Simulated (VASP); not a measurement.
# Mg8HO8 (a cell with a defect) in VASP: further runs

Mg8HO8 (a cell with a defect) is run at these levels: PBE; tasks: single point.

Program: VASP 6.6.1. These are calculated values, not measurements. Logs are shortened: lines on timing, memory, paths and dates and some standing lists are left out, and cuts for length are marked.

### 1 The cell of the first run

The cell holds a defect, 17 atoms: a = 5.978 Å, b = 5.978 Å, c = 5.978 Å, α = 60.00°, β = 60.00°, γ = 60.00°.

### 2 Single point, PBE

File INCAR:

```
SYSTEM = Mg8HO8
  PREC = Accurate
  ENCUT = 520
  EDIFF = 1E-6
  ISMEAR = 0
  SIGMA = 0.05
  LREAL = Auto
  LASPH = .True.
  NELM = 100
  ALGO = Normal
  ISIF = 2
  LWAVE = .False.
  LCHARG = .False.
  GGA = PE
  NELECT = 64.0
  NBANDS = 46
```

File KPOINTS:

```
Automatic mesh
0
Gamma
  2 2 2
  0 0 0
```

File POSCAR:

```
Mg8HO8
1.0
    0.0000000000      4.2270000000      4.2270000000
    4.2270000000      0.0000000000      4.2270000000
    4.2270000000      4.2270000000      0.0000000000
Mg O H
8 8 1
Direct
    0.0218895198      0.0168739058     -0.0197762006
   -0.0031366217      0.0089203927      0.4967133901
    0.0005451857      0.5090524012     -0.0108565176
    0.0005936835      0.5089927845      0.5004467708
    0.4801990774      0.0169097469     -0.0199530400
    0.4803718950      0.0168810031      0.5217383487
    0.4988328602      0.5029412113     -0.0013232789
    0.4892960729      0.5090457771      0.5003987462
    0.2513936598      0.2532751360      0.2472204873
    0.2437090135      0.2682472203      0.7435628105
    0.2478556896      0.7595824462      0.2440537024
    0.2478387745      0.7595818547      0.7476904424
    0.7474158978      0.2533863260      0.2472609416
    0.7473754436      0.2532777383      0.7512361013
    0.7474859238      0.7572183582      0.2473482375
    0.7442025077      0.7595869411      0.7477049917
    0.6801417081     -0.0416541282      0.1799959782
```

Potentials or basis: VASP PAW PBE potentials, release 64 (Mg, O, H).

The run is started by

```sh
> cat potpaw_PBE.64/Mg/POTCAR potpaw_PBE.64/O/POTCAR potpaw_PBE.64/H/POTCAR > POTCAR
> mpirun -np 1 vasp_std > vasp.out
```

OUTCAR:

```text
SYSTEM = Mg8HO8
   PREC = Accurate
   ENCUT = 520
   EDIFF = 1E-6
   ISMEAR = 0
   LREAL = Auto
   LASPH = .True.
   NELM = 100
   ISIF = 2
   GGA = PE
   NELECT = 64.0

 ion  position               nearest neighbor table
   1  0.022  0.017  0.980-  17 1.89  10 2.00  11 2.07  12 2.07  14 2.13  13 2.13  15 2.26   5 2.74
                             6 2.74   4 2.91   3 2.91   7 2.97   2 2.99   2 2.99   7 3.02   3 3.07
   2  0.997  0.009  0.497-  14 2.11   9 2.11  13 2.11  12 2.12  16 2.12  11 2.12   3 2.97   8 2.97
                             4 2.97   6 2.99   1 2.99   1 2.99   6 2.99   5 2.99   5 2.99   4 3.01
   3  0.001  0.509  0.989-  10 2.06  16 2.10  12 2.10  15 2.14  13 2.15   9 2.15   5 2.91   1 2.91
                             4 2.92   8 2.92   2 2.97   7 2.99   7 2.99   2 3.01   8 3.06   4 3.06
   4  0.001  0.509  0.500-  10 2.06  11 2.10  16 2.10  15 2.14  14 2.15   9 2.15   6 2.91   1 2.91
                             3 2.92   8 2.92   2 2.97   7 2.99   7 2.99   2 3.01   8 3.06   3 3.06
   5  0.480  0.017  0.980-  17 1.89  10 2.00  16 2.07  11 2.07   9 2.13  14 2.13  15 2.26   6 2.74
                             1 2.74   8 2.91   3 2.91   7 2.97   2 2.99   2 2.99   7 3.02   3 3.08
   6  0.480  0.017  0.522-  17 1.89  10 2.00  16 2.07  12 2.07   9 2.13  13 2.13  15 2.26   5 2.74
                             1 2.74   4 2.91   8 2.91   7 2.97   2 2.99   2 2.99   7 3.02   8 3.07
   7  0.499  0.503  0.999-  14 2.10   9 2.10  13 2.10  12 2.12  16 2.12  11 2.12   5 2.97   1 2.97
                             6 2.97   8 2.99   4 2.99   3 2.99   3 2.99   4 2.99   8 2.99   6 3.02
   8  0.489  0.509  0.500-  10 2.06  11 2.10  12 2.10  15 2.14  13 2.15  14 2.15   5 2.91   6 2.91
                             4 2.92   3 2.92   2 2.97   7 2.99   7 2.99   2 3.01   3 3.06   4 3.06
   9  0.251  0.253  0.247-   7 2.10   2 2.11   6 2.13   5 2.13   3 2.15   4 2.15
  10  0.244  0.268  0.744-   5 2.00   6 2.00   1 2.00   4 2.06   8 2.06   3 2.06
  11  0.248  0.760  0.244-   5 2.07   1 2.07   8 2.10   4 2.10   2 2.12   7 2.12
  12  0.248  0.760  0.748-   1 2.07   6 2.07   3 2.10   8 2.10   2 2.12   7 2.12
  13  0.747  0.253  0.247-   7 2.10   2 2.11   1 2.13   6 2.13   3 2.15   8 2.15
  14  0.747  0.253  0.751-   7 2.10   2 2.11   1 2.13   5 2.13   8 2.15   4 2.15
  15  0.747  0.757  0.247-  17 0.98   4 2.14   8 2.14   3 2.14   6 2.26   1 2.26   5 2.26
  16  0.744  0.760  0.748-   5 2.07   6 2.07   3 2.10   4 2.10   2 2.12   7 2.12
  17  0.680  0.958  0.180-  15 0.98   5 1.89   6 1.89   1 1.89

  LATTYP: Found a face centered cubic cell.
 ALAT       =     8.4540000000

  Lattice vectors:

 A1 = (   0.0000000000,   4.2270000000,   4.2270000000)
 A2 = (   4.2270000000,   0.0000000000,   4.2270000000)
 A3 = (   4.2270000000,   4.2270000000,   0.0000000000)

Analysis of symmetry for initial positions (statically):
=====================================================================
 Subroutine PRICEL returns:
 Original cell was already a primitive cell.

 Routine SETGRP: Setting up the symmetry group for a
 face centered cubic supercell.
[... 148 lines left out ...]
   EFERMI_NEDOS =   21; number of points for ismear=-14 and -15
   IALGO  =     38    algorithm
   IMIX   =      4    mixing-type and parameters
     AMIX     =   0.40;   BMIX     =  1.00
     AMIX_MAG =   1.60;   BMIX_MAG =  1.00
  volume/ion in A,a.u.               =       8.89        59.96
  Fermi-wavevector in a.u.,A,eV,Ry     =   1.229587  2.323582 20.570431  1.511884
  Thomas-Fermi vector in A             =   2.364468
   LORBIT       =      0    0 simple, 1 ext, 2 COOP (PROOUT), +10 PAW based schemes
   GGA     = PE    functional components
   LHFCALC =     F    Hartree Fock is set to
   AEXX    =    0.0000 exact exchange contribution
   IVDW    =     0    specifies the selected vdW correction
   LEPSILON=     F    determine dielectric tensor
   LRPA    =     F    only Hartree local field effects (RPA)
 non-spin polarized calculation
 Gauss-broadening in eV      SIGMA  =   0.05
  energy-cutoff  :      520.00
  volume of cell :      151.05
 maximum number of plane-waves:      4092
 NGX is ok and might be reduce to    48

 number of electron      64.0000000 magnetization

 Free energy of the ion-electron system (eV)
  ---------------------------------------------------
  ext. energy  EPLUGINS =         0.00000000
  ---------------------------------------------------
  free energy    TOTEN  =      -102.13570534 eV

  energy without entropy =     -102.13570534  energy(sigma->0) =     -102.13570534

 E-fermi :   3.5482     XC(G=0): -11.0012

 val. band max:        3.2455225741   @ k =   0.0000   0.0000   0.0000
 cond. band min:       7.3802264973   @ k =   0.0000   0.0000   0.0000
 fundamental gap:      4.1347039232
 Fermi energy:         3.5482094031

 k-point     1 :       0.0000    0.0000    0.0000
  band No.  band energies     occupation
      1     -16.6595      2.00000
      2     -13.7693      2.00000
      3     -12.8827      2.00000
      4     -12.5142      2.00000
      5     -12.5062      2.00000
      6     -12.5053      2.00000
[... 365 lines left out ...]
     43      14.6304      0.00000
     44      14.7220      0.00000
 [bands above 44 left out]

------------------------ aborting loop because EDIFF is reached ----------------------------------------

  FORCE on cell =-STRESS in cart. coord.  units (eV):
  Direction    XX          YY          ZZ          XY          YZ          ZX
  --------------------------------------------------------------------------------------
  -------------------------------------------------------------------------------------
  Total       -1.4343208     -1.4083474     -1.4335020      1.8787273      1.8782721     -1.8545505
  in kB      -15.2135356    -14.9380412    -15.2048505     19.9272597     19.9224316    -19.6708217
  external PRESSURE =     -15.1188091 kB  Pullay stress =       0.0000000 kB

 VOLUME and BASIS-vectors are now :
 -----------------------------------------------------------------------------
  energy-cutoff  :      520.00
  volume of cell :      151.05
      direct lattice vectors                 reciprocal lattice vectors
     0.000000000  4.227000000  4.227000000    -0.118287201  0.118287201  0.118287201
     4.227000000  0.000000000  4.227000000     0.118287201 -0.118287201  0.118287201
     4.227000000  4.227000000  0.000000000     0.118287201  0.118287201 -0.118287201

 POSITION                                       TOTAL-FORCE (eV/Angst)
 -----------------------------------------------------------------------------------
      4.21473      4.23593      0.16385        -0.009336      0.010139      0.023871
      2.13731      6.31335      4.25145        -0.007556      0.007182     -0.007243
      6.33287      4.18341      2.15407        -0.008631      0.000325      0.000240
      4.26690      2.11790      2.15402         0.002179      0.008206      0.002360
      4.21414      6.17246      2.10128        -0.008718     -0.023055     -0.009242
      2.27674      4.23592      2.10189         0.023668      0.010039     -0.009724
[... 9 lines left out ...]
      6.37132      6.30629      6.35652        -0.000412     -0.000491     -0.001318
      4.81177      3.63580      6.92589         0.081376     -0.076049      0.081263
 -----------------------------------------------------------------------------------
    total drift:                                0.004323     -0.009511      0.004723

  FREE ENERGIE OF THE ION-ELECTRON SYSTEM (eV)
  ---------------------------------------------------
  free  energy   TOTEN  =      -102.1357053370 eV

  energy  without entropy=     -102.1357053370  energy(sigma->0) =     -102.13570534
```

OSZICAR:

```text
N       E                     dE             d eps       ncg     rms          rms(c)
DAV:   1     0.328652309725E+03    0.32865E+03   -0.31899E+04   736   0.128E+03
DAV:   2    -0.902168732035E+02   -0.41887E+03   -0.40706E+03   952   0.277E+02
DAV:   3    -0.113522029703E+03   -0.23305E+02   -0.23204E+02   914   0.685E+01
DAV:   4    -0.113690007120E+03   -0.16798E+00   -0.16776E+00   912   0.660E+00
DAV:   5    -0.113691225789E+03   -0.12187E-02   -0.12182E-02   854   0.557E-01    0.199E+01
DAV:   6    -0.102261759222E+03    0.11429E+02   -0.43672E+01   858   0.300E+01    0.626E+00
DAV:   7    -0.102205177458E+03    0.56582E-01   -0.11286E+00   880   0.495E+00    0.401E+00
DAV:   8    -0.102149627539E+03    0.55550E-01   -0.34787E-01   904   0.397E+00    0.920E-01
DAV:   9    -0.102135480127E+03    0.14147E-01   -0.27977E-02   938   0.975E-01    0.357E-01
DAV:  10    -0.102135637858E+03   -0.15773E-03   -0.16876E-02   888   0.625E-01    0.159E-01
DAV:  11    -0.102135606534E+03    0.31324E-04   -0.16962E-03   888   0.241E-01    0.603E-02
DAV:  12    -0.102135708820E+03   -0.10229E-03   -0.31992E-04   888   0.910E-02    0.185E-02
DAV:  13    -0.102135704676E+03    0.41442E-05   -0.27699E-05   900   0.338E-02    0.446E-03
DAV:  14    -0.102135705337E+03   -0.66144E-06   -0.82855E-06   888   0.141E-02
   1 F= -.10213571E+03 E0= -.10213571E+03  d E =-.850340E-18
```

Wall time 2.1 min (1 thread of Intel Xeon 8481C, shared host); peak memory 0.33 GiB.

Results:

```
Free energy   : -102.1357 eV
Largest force : 0.141 eV/Å
```

Forces on the atoms (eV/Å):
```
Mg  -0.009  0.010  0.024
Mg  -0.008  0.007 -0.007
Mg  -0.009  0.000  0.000
Mg   0.002  0.008  0.002
Mg  -0.009 -0.023 -0.009
Mg   0.024  0.010 -0.010
Mg   0.010 -0.008  0.009
Mg   0.001  0.000 -0.009
O   -0.001  0.002  0.005
O    0.002 -0.003  0.002
O   -0.002  0.000  0.000
O   -0.001  0.000 -0.001
O   -0.002 -0.004 -0.002
O    0.005  0.002 -0.002
O   -0.084  0.077 -0.084
O    0.000  0.000 -0.001
H    0.081 -0.076  0.081
```

Levels at points of the mesh, in eV from the Fermi level:
| k point | band 30 | band 31 | band 32 | band 33 | band 34 | band 35 |
| --- | --- | --- | --- | --- | --- | --- |
| (0.00, 0.00, 0.00) | -0.36 | -0.30 | -0.30 | 3.83 | 6.11 | 7.45 |
| (0.50, 0.00, 0.00) | -0.61 | -0.57 | -0.56 | 5.54 | 6.72 | 8.04 |
| (0.00, 0.50, 0.00) | -0.65 | -0.55 | -0.55 | 6.13 | 6.69 | 7.86 |
| (0.00, 0.00, 0.50) | -0.61 | -0.57 | -0.56 | 5.54 | 6.72 | 8.04 |
| (0.50, 0.50, 0.50) | -0.61 | -0.57 | -0.56 | 5.54 | 6.72 | 8.04 |
| (0.50, 0.50, 0.00) | -0.81 | -0.77 | -0.68 | 6.43 | 7.56 | 8.30 |
| (0.00, 0.50, 0.50) | -0.81 | -0.77 | -0.68 | 6.43 | 7.56 | 8.30 |
| (0.50, 0.00, 0.50) | -0.81 | -0.77 | -0.68 | 6.43 | 7.56 | 8.30 |

Caveat: the k points lie up to 0.64 Å⁻¹ apart; the cell carries a net charge on a neutralising background, which shifts energy and pressure; the cell is charged against a uniform background, so pressure and absolute levels hang on convention.

[end of part 1 of 2]
